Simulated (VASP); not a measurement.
# Ca8F15 (a cell with a defect) in VASP: single point with r2SCAN

Aim: the single point of Ca8F15 (a cell with a defect) with r2SCAN.

Program: VASP 6.6.1. These are calculated values, not measurements. Logs are shortened: lines on timing, memory, paths and dates and some standing lists are left out, and cuts for length are marked.

**1. The cell of the first run**

The cell holds a defect, 23 atoms: a = 7.749 Å, b = 7.749 Å, c = 7.749 Å, α = 60.00°, β = 60.00°, γ = 60.00°.

**2. Single point, r2SCAN, collinear spin**

Contents of POSCAR:

```
Ca8F15
1.0
    0.0000000000      5.4791156500      5.4791156500
    5.4791156500      0.0000000000      5.4791156500
    5.4791156500      5.4791156500      0.0000000000
Ca F
8 15
Direct
    0.0000000000      0.0000000000      0.0000000000
    0.0000000000      0.0000000000      0.5000000000
    0.0000000000      0.5000000000      0.0000000000
    0.0000000000      0.5000000000      0.5000000000
    0.5000000000      0.0000000000      0.0000000000
    0.5000000000      0.0000000000      0.5000000000
    0.5000000000      0.5000000000      0.0000000000
    0.5000000000      0.5000000000      0.5000000000
    0.1250000000      0.1250000000      0.1250000000
    0.1250000000      0.1250000000      0.6250000000
    0.1250000000      0.6250000000      0.1250000000
    0.1250000000      0.6250000000      0.6250000000
    0.6250000000      0.1250000000      0.1250000000
    0.6250000000      0.1250000000      0.6250000000
    0.6250000000      0.6250000000      0.1250000000
    0.6250000000      0.6250000000      0.6250000000
    0.3750000000      0.3750000000      0.3750000000
    0.3750000000      0.3750000000      0.8750000000
    0.3750000000      0.8750000000      0.3750000000
    0.3750000000      0.8750000000      0.8750000000
    0.8750000000      0.3750000000      0.3750000000
    0.8750000000      0.3750000000      0.8750000000
    0.8750000000      0.8750000000      0.3750000000
```

Contents of INCAR.step1:

```
PREC = Accurate
ENCUT = 580
ISMEAR = -1
SIGMA = 0.0591
LREAL = F
LASPH = T
NELM = 200
ISPIN = 2
MAGMOM = 0.25 0.25 0.25 0 0.25 0 0 0 0 0 0 0 0 0 0 0 0 0 0 0 0 0 0
NBANDS = 114
GGA = PE
ALGO = Normal
EDIFF = 1E-5
LWAVE = T
LCHARG = F
GGA_COMPAT = F
```

Contents of INCAR.step2:

```
PREC = Accurate
ENCUT = 580
EDIFF = 1E-6
ISMEAR = -1
SIGMA = 0.0591
LREAL = F
LASPH = T
NELM = 200
ALGO = Normal
ISIF = 2
LWAVE = F
LCHARG = F
ISPIN = 2
MAGMOM = 0.25 0.25 0.25 0 0.25 0 0 0 0 0 0 0 0 0 0 0 0 0 0 0 0 0 0
LORBIT = 11
METAGGA = R2SCAN
LMIXTAU = T
NBANDS = 114
ISTART = 1
GGA_COMPAT = F
```

Contents of KPOINTS:

```
Automatic mesh
0
Gamma
  3 3 3
```

Potentials or basis: VASP PAW PBE potentials, release 64 (Ca_sv, F).

Run with:

```bash
$ cat potpaw_PBE.64/Ca_sv/POTCAR potpaw_PBE.64/F/POTCAR > POTCAR
$ cp INCAR.step1 INCAR
$ mpirun -np 1 vasp_std > vasp.out
$ cp INCAR.step2 INCAR
$ mpirun -np 1 vasp_std > vasp.out
```

OUTCAR:

```text
PREC = Accurate
   ENCUT = 580
   EDIFF = 1E-6
   ISMEAR = -1
   LREAL = F
   LASPH = T
   NELM = 200
   ISIF = 2
   ISPIN = 2
   LORBIT = 11
   METAGGA = R2SCAN
   ISTART = 1

 ion  position               nearest neighbor table
   1  0.000  0.000  0.000-  10 2.37  11 2.37  13 2.37  20 2.37  22 2.37  23 2.37   9 2.37
   2  0.000  0.000  0.500-   9 2.37  12 2.37  14 2.37  19 2.37  21 2.37  10 2.37  23 2.37
   3  0.000  0.500  0.000-   9 2.37  12 2.37  15 2.37  18 2.37  21 2.37  11 2.37  22 2.37
   4  0.000  0.500  0.500-  10 2.37  11 2.37  16 2.37  17 2.37  22 2.37  23 2.37  12 2.37  21 2.37

   5  0.500  0.000  0.000-   9 2.37  14 2.37  15 2.37  18 2.37  19 2.37  13 2.37  20 2.37
   6  0.500  0.000  0.500-  10 2.37  13 2.37  16 2.37  17 2.37  20 2.37  23 2.37  14 2.37  19 2.37
[... 6 lines left out ...]
  10  0.125  0.125  0.625-   1 2.37   4 2.37   6 2.37   2 2.37
  11  0.125  0.625  0.125-   1 2.37   4 2.37   7 2.37   3 2.37
  12  0.125  0.625  0.625-   2 2.37   3 2.37   8 2.37   4 2.37
  13  0.625  0.125  0.125-   1 2.37   6 2.37   7 2.37   5 2.37
  14  0.625  0.125  0.625-   2 2.37   5 2.37   8 2.37   6 2.37
  15  0.625  0.625  0.125-   3 2.37   5 2.37   8 2.37   7 2.37
  16  0.625  0.625  0.625-   4 2.37   6 2.37   7 2.37   8 2.37
  17  0.375  0.375  0.375-   4 2.37   6 2.37   7 2.37   8 2.37
  18  0.375  0.375  0.875-   3 2.37   5 2.37   8 2.37   7 2.37
  19  0.375  0.875  0.375-   2 2.37   5 2.37   8 2.37   6 2.37
  20  0.375  0.875  0.875-   1 2.37   6 2.37   7 2.37   5 2.37
  21  0.875  0.375  0.375-   2 2.37   3 2.37   8 2.37   4 2.37
  22  0.875  0.375  0.875-   1 2.37   4 2.37   7 2.37   3 2.37
  23  0.875  0.875  0.375-   1 2.37   4 2.37   6 2.37   2 2.37

  LATTYP: Found a face centered cubic cell.
 ALAT       =    10.9582313000

  Lattice vectors:

 A1 = (   0.0000000000,   5.4791156500,   5.4791156500)
 A2 = (   5.4791156500,   0.0000000000,   5.4791156500)
 A3 = (   5.4791156500,   5.4791156500,   0.0000000000)

Analysis of symmetry for initial positions (statically):
=====================================================================
 Subroutine PRICEL returns:
 Original cell was already a primitive cell.

 Routine SETGRP: Setting up the symmetry group for a
 face centered cubic supercell.

 Subroutine GETGRP returns: Found 24 space group operations
 (whereof  6 operations were pure point group operations)
 out of a pool of 48 trial point group operations.

The static configuration has the point symmetry C_3v.
 The point group associated with its full space group is T_d .

Analysis of symmetry for dynamics (positions and initial velocities):
=====================================================================
 Subroutine PRICEL returns:
 Original cell was already a primitive cell.

 Routine SETGRP: Setting up the symmetry group for a
[... 187 lines left out ...]
  free energy    TOTEN  =      -197.48786931 eV

  energy without entropy =     -197.48785412  energy(sigma->0) =     -197.48786171

 E-fermi :   4.6465     XC(G=0): -10.0620

 val. band max:        4.0065644675   @ k =  -0.3333   0.3333   0.0000
 cond. band min:       5.1227586035   @ k =   0.0000   0.0000   0.0000
 fundamental gap:      1.1161941360
 Fermi energy:         4.6465348581

 spin component 1

 k-point     1 :       0.0000    0.0000    0.0000
  band No.  band energies     occupation
      1     -39.0471      1.00000
      2     -39.0213      1.00000
      3     -39.0213      1.00000
      4     -39.0213      1.00000
      5     -39.0065      1.00000
      6     -38.9920      1.00000
[... 417 lines left out ...]
    103       8.4121      0.00000
    104       8.5005      0.00000
 Fermi energy:         4.6465348581

 spin component 2

 k-point     1 :       0.0000    0.0000    0.0000
  band No.  band energies     occupation
      1     -39.0211      1.00000
      2     -38.9928      1.00000
      3     -38.9928      1.00000
      4     -38.9928      1.00000
      5     -38.9819      1.00000
      6     -38.9706      1.00000
[... 417 lines left out ...]
    103       8.4679      0.00000
    104       8.5342      0.00000
 [bands above 104 left out]

------------------------ aborting loop because EDIFF is reached ----------------------------------------

  FORCE on cell =-STRESS in cart. coord.  units (eV):
  Direction    XX          YY          ZZ          XY          YZ          ZX
  --------------------------------------------------------------------------------------
  -------------------------------------------------------------------------------------
  Total       -2.3762706     -2.3762706     -2.3762706      0.0000000     -0.0000000      0.0000000
  in kB      -11.5729769    -11.5729769    -11.5729769      0.0000000     -0.0000000      0.0000000
  external PRESSURE =     -11.5729769 kB  Pullay stress =       0.0000000 kB

 VOLUME and BASIS-vectors are now :
 -----------------------------------------------------------------------------
  energy-cutoff  :      580.00
  volume of cell :      328.97
      direct lattice vectors                 reciprocal lattice vectors
     0.000000000  5.479115650  5.479115650    -0.091255603  0.091255603  0.091255603
     5.479115650  0.000000000  5.479115650     0.091255603 -0.091255603  0.091255603
     5.479115650  5.479115650  0.000000000     0.091255603  0.091255603 -0.091255603

 POSITION                                       TOTAL-FORCE (eV/Angst)
 -----------------------------------------------------------------------------------
      0.00000      0.00000      0.00000         0.128885      0.128885      0.128885
      2.73956      2.73956      0.00000        -0.128885     -0.128885      0.128885
      2.73956      0.00000      2.73956        -0.128885      0.128885     -0.128885
      5.47912      2.73956      2.73956         0.037970     -0.037970     -0.037970
      0.00000      2.73956      2.73956         0.128885     -0.128885     -0.128885
      2.73956      5.47912      2.73956        -0.037970      0.037970     -0.037970
[... 15 lines left out ...]
      6.84889      9.58845      6.84889        -0.000000      0.012220     -0.000000
      6.84889      6.84889      9.58845        -0.000000      0.000000      0.012220
 -----------------------------------------------------------------------------------
    total drift:                               -0.000000     -0.000000     -0.000000

  FREE ENERGIE OF THE ION-ELECTRON SYSTEM (eV)
  ---------------------------------------------------
  free  energy   TOTEN  =      -197.4878693086 eV

  energy  without entropy=     -197.4878541189  energy(sigma->0) =     -197.48786171

 total charge

# of ion       s       p       d       tot
------------------------------------------
    1        2.021   5.865   0.197   8.083
    2        2.021   5.865   0.197   8.083
    3        2.021   5.865   0.197   8.083
    4        2.017   5.869   0.191   8.077
    5        2.021   5.865   0.197   8.083
    6        2.017   5.869   0.191   8.077
[... 15 lines left out ...]
   22        1.733   4.416   0.000   6.149
   23        1.733   4.416   0.000   6.149
--------------------------------------------------
tot         42.148 113.150   1.555 156.853

 magnetization (x)

# of ion       s       p       d       tot
------------------------------------------
    1        0.008   0.006   0.028   0.042
    2        0.008   0.006   0.028   0.042
    3        0.008   0.006   0.028   0.042
    4        0.000   0.000   0.001   0.001
    5        0.008   0.006   0.028   0.042
    6        0.000   0.000   0.001   0.001
[... 15 lines left out ...]
   22        0.000   0.000   0.000   0.000
   23        0.000   0.000   0.000   0.000
--------------------------------------------------
tot          0.044   0.085   0.115   0.245
```

OUTCAR.step1:

```text
PREC = Accurate
   ENCUT = 580
   ISMEAR = -1
   LREAL = F
   LASPH = T
[... 1149 lines left out ...]
      0.00000      2.73956      2.73956         0.095866     -0.095866     -0.095866
      2.73956      5.47912      2.73956        -0.044052      0.044052     -0.044052
[... 15 lines left out ...]
      6.84889      9.58845      6.84889        -0.000000      0.011626      0.000000
      6.84889      6.84889      9.58845        -0.000000      0.000000      0.011626
 -----------------------------------------------------------------------------------
    total drift:                               -0.000000     -0.000000     -0.000000

  FREE ENERGIE OF THE ION-ELECTRON SYSTEM (eV)
  ---------------------------------------------------
  free  energy   TOTEN  =      -130.3033350077 eV

  energy  without entropy=     -130.3030647246  energy(sigma->0) =     -130.30319987
```

It took 71 min on 1 thread of AMD EPYC 7R13, shared host; peak memory 0.98 GiB.

Results:

```
Free energy                                           : -197.4879 eV
Pressure                                              : -1.2 GPa
Largest force                                         : 0.223 eV/Å
Band gap on the k mesh                                : 1.12 eV
Net moment                                            : 1.00 μB per cell
Site moments                                          : Ca +0.04, +0.00 (each value once); F +0.01, +0.00 (each value once) μB
Valence electrons inside the program's atomic spheres : Ca 8.08; F 6.15
```

Forces in eV/Å, atoms in the order of the input:
```
Ca   0.129  0.129  0.129
Ca  -0.129 -0.129  0.129
Ca  -0.129  0.129 -0.129
Ca   0.038 -0.038 -0.038
Ca   0.129 -0.129 -0.129
Ca  -0.038  0.038 -0.038
Ca  -0.038 -0.038  0.038
Ca   0.038  0.038  0.038
F    0.000  0.000  0.000
F    0.000  0.000 -0.085
F    0.000 -0.085  0.000
F    0.085  0.000  0.000
F   -0.085  0.000  0.000
F    0.000  0.085  0.000
F    0.000  0.000  0.085
F    0.000  0.000  0.000
F    0.000  0.000  0.000
F    0.000  0.000 -0.012
F    0.000 -0.012  0.000
F    0.012  0.000  0.000
F   -0.012  0.000  0.000
F    0.000  0.012  0.000
F    0.000  0.000  0.012
```

Caveat: the PAW data sets were made with another functional, which shifts forces and pressure a little.
